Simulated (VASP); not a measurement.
# Ge (P-3m1) in VASP: settings compared

Ge is run at these levels: HSE06, PBE-based screened hybrid with 25 % exact exchange, PBE; tasks: single point.

Program: VASP 6.6.1. These are calculated values, not measurements. Logs are shortened: lines on timing, memory, paths and dates and some standing lists are left out, and cuts for length are marked.

## 1. The cell of the first run

Symmetry: P-3m1, No. 164, trigonal system. Conventional cell: a = 4.086 Å, b = 4.086 Å, c = 3.218 Å, α = 90.00°, β = 90.00°, γ = 120.00°. Within 3.3 Å of Ge (site symmetry 3m) lie 5 Ge at 2.47 to 3.22 Å.

## 2. Single point, HSE06

The input, POSCAR:

```
Ge
1.0
    4.0863017699     -0.0000028839      0.0000000000
   -2.0431483874      3.5388425822      0.0000000000
    0.0000000000      0.0000000000      3.2177251132
Ge
2
Direct
    0.6666666667      0.3333333333      0.1112581542
    0.3333333333      0.6666666667      0.8887418458
```

The input, INCAR.step1:

```
SYSTEM = Ge
ALGO = Normal
EDIFF = 1E-5
ENCUT = 520
GGA = PE
ISIF = 2
ISMEAR = -1
LASPH = .TRUE.
LCHARG = .FALSE.
LREAL = .FALSE.
LWAVE = .TRUE.
NBANDS = 21
NELM = 60
PREC = Accurate
SIGMA = 0.05
```

The input, INCAR.step2:

```
SYSTEM = Ge
ALGO = Normal
EDIFF = 1E-6
ENCUT = 520
GGA = PE
HFSCREEN = 0.2079
ISIF = 2
ISMEAR = -1
ISTART = 1
LASPH = .TRUE.
LCHARG = .FALSE.
LHFCALC = .TRUE.
LREAL = .FALSE.
LWAVE = .FALSE.
NBANDS = 21
NELM = 60
PREC = Accurate
PRECFOCK = Normal
SIGMA = 0.05
```

The input, KPOINTS:

```
k-points
0
G
  4 4 4
  0 0 0
```

Potentials or basis: VASP PAW PBE potentials, release 64 (Ge_d).

Started as:

```
$ cat potpaw_PBE.64/Ge_d/POTCAR > POTCAR
$ cp INCAR.step1 INCAR
$ mpirun -np 1 vasp_std > vasp.out
$ cp INCAR.step2 INCAR
$ mpirun -np 1 vasp_std > vasp.out
```

OUTCAR:

```text
SYSTEM = Ge
   EDIFF = 1E-6
   ENCUT = 520
   GGA = PE
   HFSCREEN = 0.2079
   ISIF = 2
   ISMEAR = -1
   ISTART = 1
   LASPH = .TRUE.
   LHFCALC = .TRUE.
   LREAL = .FALSE.
   NELM = 60
   PREC = Accurate
   PRECFOCK = Normal

 ion  position               nearest neighbor table
   1  0.667  0.333  0.111-   2 2.47   2 2.47   2 2.47
   2  0.333  0.667  0.889-   1 2.47   1 2.47   1 2.47

  LATTYP: Found a hexagonal cell.
 ALAT       =     4.0863017699
 C/A-ratio  =     0.7874418715

  Lattice vectors:

 A1 = (   4.0863017699,  -0.0000028839,   0.0000000000)
 A2 = (  -2.0431483874,   3.5388425822,   0.0000000000)
 A3 = (   0.0000000000,   0.0000000000,   3.2177251132)

Analysis of symmetry for initial positions (statically):
=====================================================================
 Subroutine PRICEL returns:
 Original cell was already a primitive cell.

 Routine SETGRP: Setting up the symmetry group for a
 hexagonal supercell.

 Subroutine GETGRP returns: Found 12 space group operations
 (whereof 12 operations were pure point group operations)
 out of a pool of 24 trial point group operations.

The static configuration has the point symmetry D_3d.

Analysis of symmetry for dynamics (positions and initial velocities):
=====================================================================
 Subroutine PRICEL returns:
 Original cell was already a primitive cell.

 Routine SETGRP: Setting up the symmetry group for a
 hexagonal supercell.

 Subroutine GETGRP returns: Found 12 space group operations
 (whereof 12 operations were pure point group operations)
 out of a pool of 24 trial point group operations.

The dynamic configuration has the point symmetry D_3d.

 Subroutine INISYM returns: Found 12 space group operations
 (whereof 12 operations are pure point group operations),
 and found     1 'primitive' translations

----------------------------------------------------------------------------------------

                                     Primitive cell

  volume of cell :      46.5308

  direct lattice vectors                    reciprocal lattice vectors
     4.086301770 -0.000002884  0.000000000     0.244720156  0.141289018  0.000000000
    -2.043148387  3.538842582  0.000000000     0.000000199  0.282578381  0.000000000
     0.000000000  0.000000000  3.217725113     0.000000000  0.000000000  0.310778567

  length of vectors
     4.086301770  4.086301770  3.217725113     0.282578381  0.282578381  0.310778567

  position of ions in fractional coordinates (direct lattice)
     0.666666667  0.333333333  0.111258154
     0.333333333  0.666666667  0.888741846

  ion indices of the primitive-cell ions
   primitive index   ion index
                 1           1
                 2           2

----------------------------------------------------------------------------------------

 KPOINTS: k-points

Automatic generation of k-mesh.
 Grid dimensions read from file:
 generate k-points for:    4    4    4

 Generating k-lattice:

  Cartesian coordinates                     Fractional coordinates (reciprocal lattice)
     0.061180039  0.035322254  0.000000000     0.250000000  0.000000000  0.000000000
     0.000000050  0.070644595  0.000000000     0.000000000  0.250000000  0.000000000
     0.000000000  0.000000000  0.077694642     0.000000000  0.000000000  0.250000000

  Length of vectors
     0.070644595  0.070644595  0.077694642

  Shift w.r.t. Gamma in fractional coordinates (k-lattice)
     0.000000000  0.000000000  0.000000000

 Subroutine IBZKPT returns following result:
 ===========================================

 Found     13 irreducible k-points:

 Following reciprocal coordinates:
            Coordinates               Weight
  0.000000  0.000000  0.000000      1.000000
  0.250000 -0.000000  0.000000      6.000000
  0.500000 -0.000000  0.000000      3.000000
  0.250000  0.250000  0.000000      6.000000
  0.000000  0.000000  0.250000      2.000000
  0.250000 -0.000000  0.250000      6.000000
  0.000000  0.250000  0.250000      6.000000
  0.500000 -0.000000  0.250000      6.000000
  0.250000  0.250000  0.250000     12.000000
  0.000000  0.000000  0.500000      1.000000
  0.250000 -0.000000  0.500000      6.000000
  0.500000 -0.000000  0.500000      3.000000
  0.250000  0.250000  0.500000      6.000000
   k-points           NKPTS =     13   k-points in BZ     NKDIM =     64   number of bands    NBANDS=     21
   number of dos      NEDOS =    301   number of ions     NIONS =      2
   total plane-waves  NPLWV =  21600
   dimension x,y,z NGX =    30 NGY =   30 NGZ =   24
   dimension x,y,z NGXF=    60 NGYF=   60 NGZF=   48
   ions per type =               2
   NGX,Y,Z   is equivalent  to a cutoff of  12.21, 12.21, 12.40 a.u.
   NGXF,Y,Z  is equivalent  to a cutoff of  24.41, 24.41, 24.80 a.u.
 SYSTEM =  Ge
   PREC   = accura    normal or accurate (medium, high low for compatibility)
   ISTART =      1    job   : 0-new  1-cont  2-samecut
   ICHARG =      0    charge: 1-file 2-atom 10-const
   ISPIN  =      1    spin polarized calculation?
   LNONCOLLINEAR =      F non collinear calculations
   LSORBIT =      F    spin-orbit coupling
   LASPH  =      T    aspherical Exc in radial PAW
   ENCUT  =  520.0 eV  38.22 Ry    6.18 a.u.   7.60  7.60  5.98*2*pi/ulx,y,z
   NELM   =     60;   NELMIN=  2; NELMDL=  0     # of ELM steps
   EDIFF  = 0.1E-05   stopping-criterion for ELM
   LREAL  =      F    real-space projection
   EDIFFG = 0.1E-04   stopping-criterion for IOM
   NSW    =      0    number of steps for IOM
   IBRION =     -1    ionic relax: 0-MD 1-quasi-New 2-CG
   NFREE  =      0    steps in history (QN), initial steepest desc. (CG)
   ISIF   =      2    stress and relaxation
   ISYM   =      3    0-nonsym 1-usesym 2-fastsym
   POTIM  = 0.5000    time-step for ionic-motion
   TEBEG  =    0.0;   TEEND  =   0.0 temperature during run
   PSTRESS=    0.0 pullay stress
   NELECT =      28.0000    total number of electrons
   NUPDOWN=      -1.0000    fix difference up-down
   EMIN   =  10.00;   EMAX   =-10.00  energy-range for DOS
   EFERMI =   0.00;   METHOD = LEGACY
   ISMEAR =    -1;   SIGMA  =   0.05  broadening in eV -4-tet -1-fermi 0-gaus
   EFERMI_NEDOS =   21; number of points for ismear=-14 and -15
   IALGO  =     38    algorithm
   IMIX   =      1    mixing-type and parameters
     AMIX     =   0.40;   BMIX     =  1.00
     AMIX_MAG =   1.60;   BMIX_MAG =  1.00
  volume/ion in A,a.u.               =      23.27       157.00
  Fermi-wavevector in a.u.,A,eV,Ry     =   1.382125  2.611838 25.990799  1.910270
  Thomas-Fermi vector in A             =   2.506846
   LORBIT       =      0    0 simple, 1 ext, 2 COOP (PROOUT), +10 PAW based schemes
   GGA     = PE    functional components
   LHFCALC =     T    Hartree Fock is set to
   PRECFOCK=normal    Normal, Fast or Accurate (Low or Medium for compatibility)
   ENCUT4O =  -1.0   cutoff for four orbital integrals eV
   NKREDX  =     1    reduce k-point grid by
   NKREDY  =     1    reduce k-point grid by
   NKREDZ  =     1    reduce k-point grid by
   AEXX    =    0.2500 exact exchange contribution
   HFSCREEN=    0.2079 screening length (either q_TF or 0.3 A-1)
   HFSCREENC=   0.2079 screening length for correlation (either q_TF or 0.3 A-1)
   ENCUTFOCK=  -1.0 apply spherical cutoff to Coloumb kernel
   IVDW    =     0    specifies the selected vdW correction
   LEPSILON=     F    determine dielectric tensor
   LRPA    =     F    only Hartree local field effects (RPA)
 non-spin polarized calculation
  energy-cutoff  :      520.00
  volume of cell :       46.53
 maximum number of plane-waves:      1272
  NGX = 24; NGY = 24; NGZ = 18

 number of electron      27.9999980 magnetization

 Free energy of the ion-electron system (eV)
  ---------------------------------------------------
  ext. energy  EPLUGINS =         0.00000000
  ---------------------------------------------------
  free energy    TOTEN  =        -9.88331445 eV

  energy without entropy =       -9.87893678  energy(sigma->0) =       -9.88112561

 E-fermi :   4.6196     XC(G=0):  -8.2384

 val. band max:        4.2846387293   @ k =   0.0000   0.0000   0.5000
 cond. band min:       4.7004979750   @ k =   0.2500  -0.0000   0.0000
 fundamental gap:      0.4158592457
 Fermi energy:         4.6196067596

 k-point     1 :       0.0000    0.0000    0.0000
  band No.  band energies     occupation
      1     -23.5416      2.00000
      2     -23.5416      2.00000
      3     -23.5227      2.00000
      4     -23.4888      2.00000
      5     -23.4888      2.00000
      6     -23.4764      2.00000
[... 13 lines left out ...]
     20      18.4091      0.00000
     21      19.6216      0.00000

 k-point     2 :       0.2500   -0.0000    0.0000
  band No.  band energies     occupation
      1     -23.5653      2.00000
      2     -23.5532      2.00000
      3     -23.5442      2.00000
      4     -23.4712      2.00000
      5     -23.4709      2.00000
      6     -23.4280      2.00000
[... 13 lines left out ...]
     20      15.8665      0.00000
     21      16.4705      0.00000

 k-point     3 :       0.5000   -0.0000    0.0000
  band No.  band energies     occupation
      1     -23.5698      2.00000
      2     -23.5637      2.00000
      3     -23.5596      2.00000
      4     -23.4677      2.00000
      5     -23.4582      2.00000
      6     -23.3943      2.00000
[... 13 lines left out ...]
     20      15.0508      0.00000
     21      15.6780      0.00000

 k-point     4 :       0.2500    0.2500    0.0000
  band No.  band energies     occupation
      1     -23.5733      2.00000
      2     -23.5690      2.00000
      3     -23.5613      2.00000
      4     -23.4602      2.00000
      5     -23.4267      2.00000
      6     -23.4067      2.00000
[... 13 lines left out ...]
     20      14.7150      0.00000
     21      14.7325      0.00000

 k-point     5 :       0.0000    0.0000    0.2500
  band No.  band energies     occupation
      1     -23.5468      2.00000
      2     -23.5468      2.00000
      3     -23.5056      2.00000
      4     -23.5021      2.00000
      5     -23.5021      2.00000
      6     -23.4508      2.00000
[... 13 lines left out ...]
     20      14.7847      0.00000
     21      14.7847      0.00000

 k-point     6 :       0.2500   -0.0000    0.2500
  band No.  band energies     occupation
      1     -23.5603      2.00000
      2     -23.5589      2.00000
      3     -23.5318      2.00000
      4     -23.4812      2.00000
      5     -23.4766      2.00000
      6     -23.4141      2.00000
[... 13 lines left out ...]
     20      14.5389      0.00000
     21      15.8888      0.00000

 k-point     7 :       0.0000    0.2500    0.2500
  band No.  band energies     occupation
      1     -23.5653      2.00000
      2     -23.5547      2.00000
      3     -23.5318      2.00000
      4     -23.4869      2.00000
      5     -23.4643      2.00000
      6     -23.4198      2.00000
[... 13 lines left out ...]
     20      14.2438      0.00000
     21      16.6259      0.00000

 k-point     8 :       0.5000   -0.0000    0.2500
  band No.  band energies     occupation
      1     -23.5608      2.00000
      2     -23.5608      2.00000
      3     -23.5533      2.00000
      4     -23.4738      2.00000
      5     -23.4628      2.00000
      6     -23.3990      2.00000
[... 13 lines left out ...]
     20      16.1451      0.00000
     21      16.2884      0.00000

 k-point     9 :       0.2500    0.2500    0.2500
  band No.  band energies     occupation
      1     -23.5734      2.00000
      2     -23.5601      2.00000
      3     -23.5498      2.00000
      4     -23.4746      2.00000
      5     -23.4293      2.00000
      6     -23.4052      2.00000
[... 13 lines left out ...]
     20      17.0042      0.00000
     21      17.6515      0.00000

 k-point    10 :       0.0000    0.0000    0.5000
  band No.  band energies     occupation
      1     -23.5517      2.00000
      2     -23.5517      2.00000
      3     -23.5148      2.00000
      4     -23.5148      2.00000
      5     -23.4880      2.00000
      6     -23.4256      2.00000
[... 13 lines left out ...]
     20      12.5387      0.00000
     21      14.6027      0.00000

 k-point    11 :       0.2500   -0.0000    0.5000
  band No.  band energies     occupation
      1     -23.5624      2.00000
      2     -23.5607      2.00000
      3     -23.5230      2.00000
      4     -23.4963      2.00000
      5     -23.4701      2.00000
      6     -23.4003      2.00000
[... 13 lines left out ...]
     20      13.1708      0.00000
     21      15.6452      0.00000

 k-point    12 :       0.5000   -0.0000    0.5000
  band No.  band energies     occupation
      1     -23.5619      2.00000
      2     -23.5525      2.00000
      3     -23.5462      2.00000
      4     -23.4880      2.00000
      5     -23.4588      2.00000
      6     -23.4029      2.00000
[... 13 lines left out ...]
     20      16.9396      0.00000
     21      17.3028      0.00000

 k-point    13 :       0.2500    0.2500    0.5000
  band No.  band energies     occupation
      1     -23.5732      2.00000
      2     -23.5537      2.00000
      3     -23.5404      2.00000
      4     -23.4875      2.00000
      5     -23.4330      2.00000
      6     -23.4038      2.00000
[... 13 lines left out ...]
     20      15.4938      0.00000
     21      17.3813      0.00000

------------------------ aborting loop because EDIFF is reached ----------------------------------------

  FORCE on cell =-STRESS in cart. coord.  units (eV):
  Direction    XX          YY          ZZ          XY          YZ          ZX
  --------------------------------------------------------------------------------------
  -------------------------------------------------------------------------------------
  Total       -0.0029172     -0.0029172      0.0186023     -0.0000000      0.0000000      0.0000000
  in kB       -0.1004481     -0.1004481      0.6405271     -0.0000000      0.0000000      0.0000000
  external PRESSURE =       0.1465436 kB  Pullay stress =       0.0000000 kB

 VOLUME and BASIS-vectors are now :
 -----------------------------------------------------------------------------
  energy-cutoff  :      520.00
  volume of cell :       46.53
      direct lattice vectors                 reciprocal lattice vectors
     4.086301770 -0.000002884  0.000000000     0.244720156  0.141289018  0.000000000
    -2.043148387  3.538842582  0.000000000     0.000000199  0.282578381  0.000000000
     0.000000000  0.000000000  3.217725113     0.000000000  0.000000000  0.310778567

 POSITION                                       TOTAL-FORCE (eV/Angst)
 -----------------------------------------------------------------------------------
      2.04315      1.17961      0.35800        -0.000000      0.000000     -0.006589
      0.00000      2.35923      2.85973         0.000000     -0.000000      0.006589
 -----------------------------------------------------------------------------------
    total drift:                               -0.000000      0.000001     -0.000000

  FREE ENERGIE OF THE ION-ELECTRON SYSTEM (eV)
  ---------------------------------------------------
  free  energy   TOTEN  =        -9.8833144510 eV

  energy  without entropy=       -9.8789367758  energy(sigma->0) =       -9.88112561
```

Run time: 10 min. Hardware: 1 thread of Intel Xeon 6975P-C (Granite Rapids), shared host; peak memory 0.26 GiB.

Results:

```yaml
Free_energy: -9.8833 eV
Pressure: 0.0 GPa
Largest_force: 0.007 eV/Å
Band_gap_on_the_k_mesh: zero (bands 14 and 15 overlap by 4.51 eV)
```

Forces in eV/Å, atoms in the order of the input:
```
Ge   0.000  0.000 -0.007
Ge   0.000  0.000  0.007
```

Caveat: the k points lie up to 0.49 Å⁻¹ apart, too coarse for converged energies and pressures of a metal; the PAW data sets were made with another functional, which shifts forces and pressure a little.

(Continued in part 2 of 2.)

The gap in the log of VASP goes by the Fermi energy; the results here count the filled bands.